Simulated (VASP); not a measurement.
In2C, 6 atoms in the cell. The typed cell holds 6 atoms: a = 3.600 Å, b = 5.053 Å, c = 6.329 Å, α = 90.14°, β = 90.36°, γ = 86.67°. 

| Quantity | Value |
| --- | --- |
| Program | VASP 6.6.1 |
| Task | relaxation of cell and atoms |
| Functional | PBE |
| Potentials or basis | VASP PAW PBE potentials, release 64 (In_d, C) |
| Cutoff | 600 eV |
| k mesh | 6 × 4 × 4 |
| Occupations | gaussian, width 0.2 eV |
| Spin | no spin polarisation |
| Dipole correction | no |
| Further INCAR settings | ALGO = Normal; EDIFF = 1e-06; IBRION = 2; EDIFFG = -0.025; NSW = 80; ISIF = 3 |

Potentials or basis: VASP PAW PBE potentials, release 64 (In_d, C).

The run is started by

```bash
$ cat potpaw_PBE.64/In_d/POTCAR potpaw_PBE.64/C/POTCAR > POTCAR
$ mpirun -np 1 vasp_std > vasp.out
```

Hardware: 1 thread of Intel(R) Xeon(R) 6975P-C (Granite Rapids), with other jobs on the host.

Q: Estimate the wall time of this run.

A: Run time: 20 min on 1 thread of Intel(R) Xeon(R) 6975P-C (Granite Rapids) (shared host), peak memory 0.39 GiB. Counts: scf iterations 118, k points 52, ion steps 16.
